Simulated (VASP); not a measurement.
Input of a VASP 6.6.1 run:

INCAR

```
ALGO = Normal ; EDIFF = 1E-8
ENCUT = 520 ; GGA = PE
ISIF = 2 ; ISMEAR = -1
ISPIN = 2 ; KPAR = 4
LASPH = T ; LCHARG = F
LDAU = T ; LDAUJ = 0 0 0
LDAUL = -1 2 -1 ; LDAUPRINT = 1
LDAUTYPE = 2 ; LDAUU = 0 4.9 0
LEFG = T ; LMAXMIX = 6
LORBIT = 11 ; LREAL = F
LWAVE = F ; MAGMOM = 0 5 -5 0 0
NBANDS = 42 ; NELM = 150
PREC = Accurate ; SIGMA = 0.05
```

File KPOINTS:

```
k-points
0
Gamma
  9 9 5
```

POSCAR

```
YbMn2Sb2
1.0
    4.5220013528      0.0000000000      0.0000000000
   -2.2610006764      3.9161680474      0.0000000000
    0.0000000000      0.0000000000      7.4390000000
Yb Mn Sb
1 2 2
Direct
    0.0000000000      0.0000000000      0.0000000000
    0.3333333333      0.6666666667      0.6244382823
    0.6666666667      0.3333333333      0.3755617177
    0.3333333333      0.6666666667      0.2497461343
    0.6666666667      0.3333333333      0.7502538657
```

Potentials or basis: VASP PAW PBE potentials, release 64 (Yb, Mn_pv, Sb).

Launch:

```sh
$ cat potpaw_PBE.64/Yb/POTCAR potpaw_PBE.64/Mn_pv/POTCAR potpaw_PBE.64/Sb/POTCAR > POTCAR
$ mpirun -np 4 vasp_std > vasp.out
```

Q: What does it give for the pressure?

A: 2.8 GPa.

Q: Predict the largest force.

A: 0.583 eV/Å.

Q: What does it give for the site moments?

A: Yb +0.00; Mn +4.52, -4.52; Sb +0.02, -0.02 μB.

Q: Predict the net moment.

A: 0.00 μB per cell.

Electric field gradients, principal values (V/Å²):
```tsv
atom	least	middle	greatest (by size)
1 Yb	2.972	2.980	-5.952
2 Mn	1.949	1.958	-3.907
3 Mn	1.949	1.958	-3.907
4 Sb	-8.055	-8.055	16.110
5 Sb	-8.055	-8.055	16.110
```

Caveat: the antiferromagnetic order is the one typed at the start, and another may lie lower; without QUAD_EFG the Cq values of the log hold for a quadrupole moment of 1 mb, not for the nuclei. The state reached can hang on the start; a lower one may exist.

The VASP run behind this (5 atoms in its input) needed 11 min of wall time on 4 MPI ranks of Intel Xeon Platinum 8488C (Sapphire Rapids). The host was shared with other jobs, which can slow a run.
